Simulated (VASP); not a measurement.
# WBr (Fmmm) in VASP: single point with LDA

Aim: the single point of WBr with LDA.

Program: VASP 6.6.1. These are calculated values, not measurements. Logs are shortened: lines on timing, memory, paths and dates and some standing lists are left out, and cuts for length are marked.

**1. The cell of the first run**

It takes space group Fmmm (No. 69, orthorhombic). Conventional cell: a = 5.912 Å, b = 6.002 Å, c = 6.453 Å, α = 90.00°, β = 90.00°, γ = 90.00°. W (site symmetry mmm) has 6 Br at 2.96 to 3.23 Å within 3.9 Å. Within 3.9 Å of Br (site symmetry mmm) lie 6 W at 2.96 to 3.23 Å.

**2. Single point, LDA**

POSCAR reads:

```
WBr
1.0
   -2.9559748800      3.0012059200      0.0000000000
    2.9559748800      0.0000000000      3.2262966100
    2.9559748800      3.0012059200      0.0000000000
W Br
1 1
Direct
    0.0000000000      0.0000000000      0.0000000000
    0.5000000000      0.0000000000      0.5000000000
```

INCAR.step1 reads:

```
PREC = Accurate
ENCUT = 520
EDIFF = 1E-7
ISMEAR = -1
SIGMA = 0.0122
LREAL = F
LASPH = T
NELM = 100
ALGO = Normal
ISIF = 2
LWAVE = F
LCHARG = T
LMAXMIX = 4
GGA = CA
NBANDS = 18
```

KPOINTS.step1 reads:

```
regular mesh
0
Gamma
  10 10 10
```

INCAR.step2 reads:

```
PREC = Accurate
ENCUT = 520
EDIFF = 1E-7
ISMEAR = -5
SIGMA = 0.0122
LREAL = F
LASPH = T
NELM = 100
ALGO = Normal
ISIF = 2
LWAVE = F
LCHARG = F
LMAXMIX = 4
GGA = CA
LORBIT = 11
NEDOS = 2001
ICHARG = 11
```

KPOINTS.step2 reads:

```
regular mesh
0
Gamma
  15 15 15
```

Potentials or basis: VASP PAW LDA potentials, release 64 (W_sv, Br).

The run is started by

```console
$ cat potpaw_LDA.64/W_sv/POTCAR potpaw_LDA.64/Br/POTCAR > POTCAR
$ cp INCAR.step1 INCAR
$ cp KPOINTS.step1 KPOINTS
$ mpirun -np 1 vasp_std > vasp.out
$ cp INCAR.step2 INCAR
$ cp KPOINTS.step2 KPOINTS
$ mpirun -np 1 vasp_std > vasp.out
```

OUTCAR:

```text
PREC = Accurate
   ENCUT = 520
   EDIFF = 1E-7
   ISMEAR = -5
   LREAL = F
   LASPH = T
   NELM = 100
   ISIF = 2
   GGA = CA
   LORBIT = 11
   ICHARG = 11

 ion  position               nearest neighbor table
   1  0.000  0.000  0.000-   2 2.96   2 2.96   2 3.00   2 3.00
   2  0.500  0.000  0.500-   1 2.96   1 2.96   1 3.00   1 3.00

  LATTYP: Found a face centered orthorhombic cell.
 ALAT       =     5.9119497600
 B/A-ratio  =     1.0153015644
 C/A-ratio  =     1.0914492650

  Lattice vectors:

 A1 = (   0.0000000000,   3.0012059200,   3.2262966100)
 A2 = (   2.9559748800,   0.0000000000,   3.2262966100)
 A3 = (   2.9559748800,   3.0012059200,   0.0000000000)

Analysis of symmetry for initial positions (statically):
=====================================================================
 Subroutine PRICEL returns:
 Original cell was already a primitive cell.

 Routine SETGRP: Setting up the symmetry group for a
 face centered orthorhombic supercell.

 Subroutine GETGRP returns: Found  8 space group operations
 (whereof  8 operations were pure point group operations)
 out of a pool of  8 trial point group operations.

The static configuration has the point symmetry D_2h.

Analysis of symmetry for dynamics (positions and initial velocities):
=====================================================================
 Subroutine PRICEL returns:
 Original cell was already a primitive cell.

 Routine SETGRP: Setting up the symmetry group for a
 face centered orthorhombic supercell.

 Subroutine GETGRP returns: Found  8 space group operations
 (whereof  8 operations were pure point group operations)
 out of a pool of  8 trial point group operations.

The dynamic configuration has the point symmetry D_2h.

 Subroutine INISYM returns: Found  8 space group operations
 (whereof  8 operations are pure point group operations),
 and found     1 'primitive' translations

----------------------------------------------------------------------------------------

                                     Primitive cell

  volume of cell :      57.2441

  direct lattice vectors                    reciprocal lattice vectors
    -2.955974880  3.001205920  0.000000000    -0.169148934  0.166599698  0.154976451
     2.955974880  0.000000000  3.226296610     0.000000000  0.000000000  0.309952903
     2.955974880  3.001205920  0.000000000     0.169148934  0.166599698 -0.154976451

  length of vectors
     4.212484358  4.375703064  4.212484358     0.283521643  0.309952903  0.283521643

  position of ions in fractional coordinates (direct lattice)
     0.000000000  0.000000000  0.000000000
     0.500000000  0.000000000  0.500000000

  ion indices of the primitive-cell ions
   primitive index   ion index
                 1           1
                 2           2

----------------------------------------------------------------------------------------

 KPOINTS: regular mesh

Automatic generation of k-mesh.
 Grid dimensions read from file:
 generate k-points for:   15   15   15

 Generating k-lattice:

  Cartesian coordinates                     Fractional coordinates (reciprocal lattice)
    -0.011276596  0.011106647  0.010331763     0.066666667  0.000000000 -0.000000000
     0.000000000  0.000000000  0.020663527     0.000000000  0.066666667  0.000000000
     0.011276596  0.011106647 -0.010331763    -0.000000000  0.000000000  0.066666667

  Length of vectors
     0.018901443  0.020663527  0.018901443

  Shift w.r.t. Gamma in fractional coordinates (k-lattice)
     0.000000000  0.000000000  0.000000000

 TETIRR: Found   4334 inequivalent tetrahedra from    20250

 Subroutine IBZKPT returns following result:
 ===========================================

 Found    512 irreducible k-points:

 Following reciprocal coordinates:
            Coordinates               Weight
  0.000000  0.000000  0.000000      1.000000
  0.066667 -0.000000  0.000000      8.000000
  0.133333 -0.000000 -0.000000      8.000000
  0.200000  0.000000  0.000000      8.000000
  0.266667 -0.000000 -0.000000      8.000000
  0.333333 -0.000000  0.000000      8.000000
[... 16 lines left out ...]
  0.000000  0.133333  0.000000      2.000000
  0.066667  0.133333  0.000000      8.000000
 [... further k-points ...]
   k-points           NKPTS =    512   k-points in BZ     NKDIM =    512   number of bands    NBANDS=     14
   number of dos      NEDOS =   2001   number of ions     NIONS =      2
   total plane-waves  NPLWV =  36864
   dimension x,y,z NGX =    32 NGY =   36 NGZ =   32
   dimension x,y,z NGXF=    64 NGYF=   72 NGZF=   64
   ions per type =               1   1
   NGX,Y,Z   is equivalent  to a cutoff of  12.63, 13.68, 12.63 a.u.
   NGXF,Y,Z  is equivalent  to a cutoff of  25.26, 27.35, 25.26 a.u.
 SYSTEM =  unknown system
   PREC   = accura    normal or accurate (medium, high low for compatibility)
   ISTART =      0    job   : 0-new  1-cont  2-samecut
   ICHARG =     11    charge: 1-file 2-atom 10-const
   ISPIN  =      1    spin polarized calculation?
   LNONCOLLINEAR =      F non collinear calculations
   LSORBIT =      F    spin-orbit coupling
   LASPH  =      T    aspherical Exc in radial PAW
   ENCUT  =  520.0 eV  38.22 Ry    6.18 a.u.   7.83  8.14  7.83*2*pi/ulx,y,z
   NELM   =    100;   NELMIN=  2; NELMDL=  0     # of ELM steps
   EDIFF  = 0.1E-06   stopping-criterion for ELM
   LREAL  =      F    real-space projection
   EDIFFG = 0.1E-05   stopping-criterion for IOM
   NSW    =      0    number of steps for IOM
   IBRION =     -1    ionic relax: 0-MD 1-quasi-New 2-CG
   NFREE  =      0    steps in history (QN), initial steepest desc. (CG)
   ISIF   =      2    stress and relaxation
   ISYM   =      2    0-nonsym 1-usesym 2-fastsym
   POTIM  = 0.5000    time-step for ionic-motion
   TEBEG  =    0.0;   TEEND  =   0.0 temperature during run
   PSTRESS=    0.0 pullay stress
   NELECT =      21.0000    total number of electrons
   NUPDOWN=      -1.0000    fix difference up-down
   EMIN   =  10.00;   EMAX   =-10.00  energy-range for DOS
   EFERMI =   0.00;   METHOD = LEGACY
   ISMEAR =    -5;   SIGMA  =   0.01  broadening in eV -4-tet -1-fermi 0-gaus
   EFERMI_NEDOS =   21; number of points for ismear=-14 and -15
   IALGO  =     38    algorithm
   IMIX   =      4    mixing-type and parameters
     AMIX     =   0.40;   BMIX     =  1.00
     AMIX_MAG =   1.60;   BMIX_MAG =  1.00
  volume/ion in A,a.u.               =      28.62       193.15
  Fermi-wavevector in a.u.,A,eV,Ry     =   1.171937  2.214640 18.686741  1.373437
  Thomas-Fermi vector in A             =   2.308373
   LORBIT       =     11    0 simple, 1 ext, 2 COOP (PROOUT), +10 PAW based schemes
   GGA     = CA    functional components
   LHFCALC =     F    Hartree Fock is set to
   AEXX    =    0.0000 exact exchange contribution
   IVDW    =     0    specifies the selected vdW correction
   LEPSILON=     F    determine dielectric tensor
   LRPA    =     F    only Hartree local field effects (RPA)
 non-spin polarized calculation
 Fermi weights with tetrahedron method with Bloechl corrections
  energy-cutoff  :      520.00
  volume of cell :       57.24
 maximum number of plane-waves:      1558

 number of electron      21.0000002 magnetization

 Free energy of the ion-electron system (eV)
  ---------------------------------------------------
  ext. energy  EPLUGINS =         0.00000000
  ---------------------------------------------------
  free energy    TOTEN  =        -9.85031705 eV

  energy without entropy =       -9.85031705  energy(sigma->0) =       -9.85031705

 E-fermi :   4.2644     XC(G=0):  -9.9242

 val. band max:        4.3328335720   @ k =   0.4667   0.3333   0.3333
 cond. band min:       4.2060495897   @ k =   0.2667  -0.0667   0.1333
 fundamental gap:     -0.1267839823
 Fermi energy:         4.2644129670

 k-point     1 :       0.0000    0.0000    0.0000
  band No.  band energies     occupation
      1     -69.9500      2.00000
      2     -34.3264      2.00000
      3     -34.3238      2.00000
      4     -34.3031      2.00000
      5     -12.6806      2.00000
      6       0.0009      2.00000
      7       0.0548      2.00000
      8       0.2551      2.00000
      9       2.0692      2.00000
     10       3.1196      2.00000
     11       3.5139      2.00000
     12       3.5202      2.00000
     13       3.5559      2.00000
     14       3.5900      2.00000

 k-point     2 :       0.0667   -0.0000    0.0000
  band No.  band energies     occupation
      1     -69.9500      2.00000
      2     -34.3266      2.00000
      3     -34.3240      2.00000
      4     -34.3033      2.00000
      5     -12.6683      2.00000
      6      -0.1896      2.00000
      7      -0.0295      2.00000
      8       0.1680      2.00000
      9       2.3212      2.00000
     10       3.1751      2.00000
     11       3.5471      2.00000
     12       3.6154      2.00000
     13       3.6295      2.00000
     14       3.6612      2.05654

 k-point     3 :       0.1333   -0.0000   -0.0000
  band No.  band energies     occupation
      1     -69.9500      2.00000
      2     -34.3273      2.00000
      3     -34.3244      2.00000
      4     -34.3036      2.00000
      5     -12.6334      2.00000
      6      -0.6725      2.00000
      7      -0.1928      2.00000
      8       0.0032      2.00000
      9       2.8122      2.00000
     10       3.3388      2.00000
     11       3.6483      2.00000
     12       3.7194      2.00000
     13       3.9161      2.05741
     14       3.9710      1.90148
[... 324 lines left out ...]
 k-point    23 :       0.0000    0.1333    0.0000
  band No.  band energies     occupation
      1     -69.9500      2.00000
      2     -34.3268      2.00000
      3     -34.3242      2.00000
      4     -34.3043      2.00000
      5     -12.6369      2.00000
      6      -0.5677      2.00000
      7      -0.1092      2.00000
      8      -0.0504      2.00000
      9       2.8622      2.00000
     10       2.9991      2.00000
     11       3.5765      2.00000
     12       3.7743      2.00000
     13       3.8396      2.00000
     14       4.2053      1.15366

 k-point    24 :       0.0667    0.1333    0.0000
  band No.  band energies     occupation
      1     -69.9500      2.00000
      2     -34.3272      2.00000
      3     -34.3246      2.00000
      4     -34.3049      2.00000
      5     -12.6071      2.00000
      6      -0.8724      2.00000
      7      -0.2196      2.00000
      8      -0.1562      2.00000
      9       2.9914      2.00000
     10       3.1759      2.00000
     11       3.6872      2.00000
     12       3.9226      2.00000
     13       3.9726      2.06051
     14       4.6084     -0.07690

 [... further k-points ...]
[... 5 lines left out ...]
  --------------------------------------------------------------------------------------
  -------------------------------------------------------------------------------------
  Total       -6.5733061     -6.9088126     -6.3836304     -0.0000000      0.0000000      0.0000000
  in kB     -183.9770352   -193.3673618   -178.6682973     -0.0000000      0.0000000      0.0000000
  external PRESSURE =    -185.3375648 kB  Pullay stress =       0.0000000 kB

 VOLUME and BASIS-vectors are now :
 -----------------------------------------------------------------------------
  energy-cutoff  :      520.00
  volume of cell :       57.24
      direct lattice vectors                 reciprocal lattice vectors
    -2.955974880  3.001205920  0.000000000    -0.169148934  0.166599698  0.154976451
     2.955974880  0.000000000  3.226296610     0.000000000  0.000000000  0.309952903
     2.955974880  3.001205920  0.000000000     0.169148934  0.166599698 -0.154976451

 POSITION                                       TOTAL-FORCE (eV/Angst)
 -----------------------------------------------------------------------------------
      0.00000      0.00000      0.00000         0.000000     -0.000000      0.000000
      0.00000      3.00121      0.00000        -0.000000      0.000000      0.000000
 -----------------------------------------------------------------------------------
    total drift:                               -0.000000     -0.000000      0.000000

  FREE ENERGIE OF THE ION-ELECTRON SYSTEM (eV)
  ---------------------------------------------------
  free  energy   TOTEN  =        -9.8503170539 eV

  energy  without entropy=       -9.8503170539  energy(sigma->0) =       -9.85031705

 total charge

# of ion       s       p       d       tot
------------------------------------------
    1        2.337   6.003   3.233  11.573
    2        1.644   2.995   0.069   4.708
--------------------------------------------------
tot          3.981   8.998   3.301  16.281
```

Run time: 4.9 min. Hardware: 1 thread of Intel Xeon Platinum 8259CL at 2.50GHz (Skylake/Cascade Lake), shared host; peak memory 0.54 GiB.

Results:

```
Valence electrons inside the program's atomic spheres : W 11.57; Br 4.71
```

Levels at points of the mesh, in eV from the Fermi level:
```tsv
k point	band 6	band 7	band 8	band 9	band 10	band 11	band 12	band 13	band 14
(0.00, 0.00, 0.00)	-4.26	-4.21	-4.01	-2.20	-1.14	-0.75	-0.74	-0.71	-0.67
```

Caveat: the highest band is partly filled, so the run has too few bands; spin-orbit coupling is left out, which moves the levels of the heavy elements.
